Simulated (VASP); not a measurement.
# I (I4_1/amd) in VASP: single point with PBE

Aim: the single point of I with PBE.

All numbers are computed with VASP 6.6.1; they aren't measurements. Logs are shortened: lines on timing, memory, paths and dates and some standing lists are left out, and cuts for length are marked.

## (1) The cell of the first run

It takes space group I4_1/amd (No. 141, tetragonal). The conventional cell has a = 7.014 Å, b = 7.014 Å, c = 2.857 Å, α = 90.00°, β = 90.00°, γ = 90.00°. Within 3.8 Å of I (site symmetry -4m2) lie 6 I at 2.86 to 3.58 Å.

## (2) Single point, PBE

Input file INCAR:

```
PREC = Accurate ; ENCUT = 500
EDIFF = 1E-6 ; ISMEAR = -1
SIGMA = 0.05 ; LREAL = F
LASPH = T ; NELM = 120
ALGO = Normal ; ISIF = 2
LWAVE = F ; LCHARG = F
GGA = PE ; NBANDS = 14
GGA_COMPAT = F
```

Input file KPOINTS:

```
Automatic mesh
0
Gamma
  13 13 13
```

Input file POSCAR:

```
I
1.0
   -3.5069092264      3.5069092264      1.4285556801
    3.5069092264     -3.5069092264      1.4285556801
    3.5069092264      3.5069092264     -1.4285556801
I
2
Direct
   -0.3750000000     -0.1250000000     -0.2500000000
    0.3750000000      0.1250000000      0.2500000000
```

Potentials or basis: VASP PAW PBE potentials, release 64 (I).

On the command line:

```
$ cat potpaw_PBE.64/I/POTCAR > POTCAR
$ mpirun -np 1 vasp_std > vasp.out
```

OUTCAR:

```text
PREC = Accurate
   ENCUT = 500
   EDIFF = 1E-6
   ISMEAR = -1
   LREAL = F
   LASPH = T
   NELM = 120
   ISIF = 2
   GGA = PE

 ion  position               nearest neighbor table
   1  0.625  0.875  0.750-
   2  0.375  0.125  0.250-

  LATTYP: Found a body centered tetragonal cell.
 ALAT       =     7.0138184528
 C/A-ratio  =     0.4073546214

  Lattice vectors:

 A1 = (  -3.5069092264,   3.5069092264,   1.4285556801)
 A2 = (   3.5069092264,  -3.5069092264,   1.4285556801)
 A3 = (   3.5069092264,   3.5069092264,  -1.4285556801)

Analysis of symmetry for initial positions (statically):
=====================================================================
 Subroutine PRICEL returns:
 Original cell was already a primitive cell.

 Routine SETGRP: Setting up the symmetry group for a
 body centered tetragonal supercell.

 Subroutine GETGRP returns: Found 16 space group operations
 (whereof  4 operations were pure point group operations)
 out of a pool of 16 trial point group operations.

The static configuration has the point symmetry C_2h.
 The point group associated with its full space group is D_4h.

Analysis of symmetry for dynamics (positions and initial velocities):
=====================================================================
 Subroutine PRICEL returns:
 Original cell was already a primitive cell.

 Routine SETGRP: Setting up the symmetry group for a
 body centered tetragonal supercell.

 Subroutine GETGRP returns: Found 16 space group operations
 (whereof  4 operations were pure point group operations)
 out of a pool of 16 trial point group operations.

The dynamic configuration has the point symmetry C_2h.
 The point group associated with its full space group is D_4h.

 Subroutine INISYM returns: Found 16 space group operations
 (whereof  4 operations are pure point group operations),
 and found     1 'primitive' translations

----------------------------------------------------------------------------------------

                                     Primitive cell

  volume of cell :      70.2759

  direct lattice vectors                    reciprocal lattice vectors
    -3.506909226  3.506909226  1.428555680     0.000000000  0.142575689  0.350003858
     3.506909226 -3.506909226  1.428555680     0.142575689  0.000000000  0.350003858
     3.506909226  3.506909226 -1.428555680     0.142575689  0.142575689  0.000000000

  length of vectors
     5.161162270  5.161162270  5.161162270     0.377929263  0.377929263  0.201632473

  position of ions in fractional coordinates (direct lattice)
[... 85 lines left out ...]
   ISIF   =      2    stress and relaxation
   ISYM   =      2    0-nonsym 1-usesym 2-fastsym
   POTIM  = 0.5000    time-step for ionic-motion
   TEBEG  =    0.0;   TEEND  =   0.0 temperature during run
   PSTRESS=    0.0 pullay stress
   NELECT =      14.0000    total number of electrons
   NUPDOWN=      -1.0000    fix difference up-down
   EMIN   =  10.00;   EMAX   =-10.00  energy-range for DOS
   EFERMI =   0.00;   METHOD = LEGACY
   ISMEAR =    -1;   SIGMA  =   0.05  broadening in eV -4-tet -1-fermi 0-gaus
   EFERMI_NEDOS =   21; number of points for ismear=-14 and -15
   IALGO  =     38    algorithm
   IMIX   =      4    mixing-type and parameters
     AMIX     =   0.40;   BMIX     =  1.00
     AMIX_MAG =   1.60;   BMIX_MAG =  1.00
  volume/ion in A,a.u.               =      35.14       237.12
  Fermi-wavevector in a.u.,A,eV,Ry     =   0.956127  1.806817 12.438150  0.914178
  Thomas-Fermi vector in A             =   2.085027
   LORBIT       =      0    0 simple, 1 ext, 2 COOP (PROOUT), +10 PAW based schemes
   GGA     = PE    functional components
   LHFCALC =     F    Hartree Fock is set to
   AEXX    =    0.0000 exact exchange contribution
   IVDW    =     0    specifies the selected vdW correction
   LEPSILON=     F    determine dielectric tensor
   LRPA    =     F    only Hartree local field effects (RPA)
 non-spin polarized calculation
  energy-cutoff  :      500.00
  volume of cell :       70.28
 maximum number of plane-waves:      1809
 NGX is ok and might be reduce to    40

 number of electron      13.9999998 magnetization

 Free energy of the ion-electron system (eV)
  ---------------------------------------------------
  ext. energy  EPLUGINS =         0.00000000
  ---------------------------------------------------
  free energy    TOTEN  =        -2.37759801 eV

  energy without entropy =       -2.36275129  energy(sigma->0) =       -2.37017465

 E-fermi :   4.9943     XC(G=0):  -8.8486

 val. band max:        4.9913269309   @ k =  -0.1538  -0.2308   0.1538
 cond. band min:       4.9949210896   @ k =  -0.2308  -0.2308   0.0769
 fundamental gap:      0.0035941587
 Fermi energy:         4.9943157560

 k-point     1 :       0.0000    0.0000    0.0000
  band No.  band energies     occupation
      1      -9.6933      2.00000
      2      -8.3736      2.00000
      3       0.5128      2.00000
      4       0.5128      2.00000
      5       3.6828      2.00000
      6       3.6828      2.00000
      7       8.1698      0.00000
      8       8.6010      0.00000
      9       8.6131      0.00000
     10       9.5509      0.00000
     11      10.7480      0.00000
     12      14.9276      0.00000
     13      15.2117      0.00000
     14      19.2772      0.00000
[... 377 lines left out ...]
      1      -7.0721      2.00000
      2      -6.6155      2.00000
      3      -0.3574      2.00000
      4       0.1875      2.00000
      5       2.3094      2.00000
      6       3.1913      2.00000
      7       4.0469      2.00000
      8       5.0122      0.82326
      9      10.3854      0.00000
     10      11.0283      0.00000
     11      11.6018      0.00000
     12      12.9169      0.00000
     13      13.6215      0.00000
     14      14.3314      0.00000

 [... further k-points ...]
[... 5 lines left out ...]
  --------------------------------------------------------------------------------------
  -------------------------------------------------------------------------------------
  Total        3.4705780      3.4705780      3.3665216      0.0000000      0.0000000     -0.0000000
  in kB       79.1236246     79.1236246     76.7513058      0.0000000      0.0000000     -0.0000000
  external PRESSURE =      78.3328517 kB  Pullay stress =       0.0000000 kB

 VOLUME and BASIS-vectors are now :
 -----------------------------------------------------------------------------
  energy-cutoff  :      500.00
  volume of cell :       70.28
      direct lattice vectors                 reciprocal lattice vectors
    -3.506909226  3.506909226  1.428555680     0.000000000  0.142575689  0.350003858
     3.506909226 -3.506909226  1.428555680     0.142575689  0.000000000  0.350003858
     3.506909226  3.506909226 -1.428555680     0.142575689  0.142575689  0.000000000

 POSITION                                       TOTAL-FORCE (eV/Angst)
 -----------------------------------------------------------------------------------
      3.50691      1.75345      1.07142         0.000000      0.000000      0.000000
     -0.00000      1.75345      0.35714        -0.000000     -0.000000     -0.000000
 -----------------------------------------------------------------------------------
    total drift:                               -0.000000     -0.000000      0.000000

  FREE ENERGIE OF THE ION-ELECTRON SYSTEM (eV)
  ---------------------------------------------------
  free  energy   TOTEN  =        -2.3775980065 eV

  energy  without entropy=       -2.3627512889  energy(sigma->0) =       -2.37017465
```

stdout:

```text
POSCAR found type information on POSCAR I
 POSCAR found :  1 types and       2 ions
 scaLAPACK will be used
 LDA part: xc-table for (Slater+PW92), standard interpolation
 POSCAR, INCAR and KPOINTS ok, starting setup
 FFT: planning ... GRIDC
 FFT: planning ... GRID_SOFT
 FFT: planning ... GRID
 WAVECAR not read
 entering main loop
```

It took 6.9 min on 1 thread of Intel Xeon 8481C, shared host; peak memory 0.33 GiB.

Results:

| Quantity | Value |
| --- | --- |
| Free energy | -2.3776 eV |
| Pressure | 7.8 GPa |
| Band gap on the k mesh | zero (bands 7 and 8 overlap by 5.29 eV) |

Caveat: the cell stands under pressure; spin-orbit coupling is left out, which moves the levels of the heavy elements.
